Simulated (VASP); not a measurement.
Wanted: the native input for a VASP 6.6.1 run.

| Item | Value |
| --- | --- |
| Task | single point |
| Functional | PBE |
| Dispersion | D3(BJ) |
| Potentials or basis | VASP PAW PBE potentials, release 64 (Cd, Te, H) |
| Cutoff | 400 eV |
| k mesh | 6 × 6 × 1 |
| Occupations | gaussian, width 0.05 eV |
| Spin | no spin polarisation |
| Dipole correction | yes |
| Further INCAR settings | ALGO = Normal; EDIFF = 1e-06; NBANDS = 18; NELMDL = -8 |

The structure of CdTeH2 lies in POSCAR:

```
CdTeH2
1.0
    4.6795477151      0.0000000000      0.0000000000
   -2.3397738575      4.0526071995      0.0000000000
    0.0000000000      0.0000000000     18.5299487853
Cd Te H
1 1 2
Direct
    0.3333333333      0.6666666667      0.2444663414
    0.6666666667      0.3333333333      0.2158667596
   -0.0728543344      0.0728543344      0.4387464250
    0.0728543344     -0.0728543344      0.4387464250
```

One way to write it, as run:

INCAR

```
ALGO = Normal ; DIPOL = 0.5 0.5 0.334
EDIFF = 1E-6 ; ENCUT = 400
GGA = PE ; GGA_COMPAT = False
IDIPOL = 3 ; ISIF = 2
ISMEAR = 0 ; IVDW = 12
LASPH = True ; LCHARG = True
LDIPOL = True ; LELF = True
LREAL = False ; LVACPOTAV = True
LVHAR = True ; LWAVE = False
NBANDS = 18 ; NELM = 120
NELMDL = -8 ; PREC = Accurate
SIGMA = 0.05
```

KPOINTS

```
k-points
0
Gamma
  6 6 1
```

Potentials or basis: VASP PAW PBE potentials, release 64 (Cd, Te, H).

Launch:

```console
$ cat potpaw_PBE.64/Cd/POTCAR potpaw_PBE.64/Te/POTCAR potpaw_PBE.64/H/POTCAR > POTCAR
$ mpirun -np 1 vasp_std > vasp.out
```

Results of the run:

| Property | Result |
| --- | --- |
| Largest force | 4.655 eV/Å |
| Band gap on the k mesh | 1.28 eV |
| Dispersion energy per atom | -0.090 eV |

Caveat: spin-orbit coupling is left out, which moves the levels of the heavy elements.

Run time: 94 s on 1 thread of Intel(R) Xeon(R) Platinum 8488C (Sapphire Rapids), with other jobs on the host, peak memory 0.38 GiB.
